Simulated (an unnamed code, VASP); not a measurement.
## ZnSnN2: VASP beside the unnamed code

```
Zn Sn N
1.0
     1.61536    0.93263    5.25281
    -1.61536    0.93263    5.25281
     0.00000   -1.86526    5.25281
Zn Sn N
1 1 2
Direct
  0.00000 0.00000 0.00000
  0.50000 0.50000 0.50000
  0.24526 0.24526 0.24526
  0.75474 0.75474 0.75474
```

Change from the starting cell: hydrostatic strain +2.0%.

Alike in both runs: task single point; functional PBE; k mesh 10 × 10 × 10; occupations fermi-dirac, width 0.02 eV; no spin polarisation.

|  | VASP | unnamed code |
| --- | --- | --- |
| version | VASP 6.6.1 | unnamed code |
| potentials or method | VASP PAW PBE potentials, release 64 (Zn, Sn_d, N) | plane waves, PAW |
| plane-wave cutoff (eV) | 520 | 420 |
| valence electrons in the cell | 36 | 36 |

|  | VASP | unnamed code | unnamed code less VASP |
| --- | --- | --- | --- |
| pressure (GPa) | -3.1 | -3.5 | -0.32 |
| traceless stress, the component that is largest in VASP (GPa) | 0.76 | 0.74 | -0.021 |
| rms of the force components (eV/Å) | 0.071 | 0.071 | +0.0005 |

Atom by atom the forces differ by 0.001 eV/Å (rms over components).

How long it took:

|  | VASP | unnamed code |
| --- | --- | --- |
| wall time | not given | 9.8 s |
| run on | 1 core | 2 threads |
| processor | Intel Xeon Platinum 8259CL (Skylake/Cascade Lake) | not recorded |
| launch command | `mpirun -np 1 vasp_std > vasp.out` | `dft run input.yaml --threads 2 --pin off --max-ram 2211MiB --backend cpu --events-out ev --progress --plain --runs-dir out` |

Each run was timed once on a shared host, so it is rough. A time includes anything else that the run computed. The unnamed code was a development build. These times show the scale of the cost.
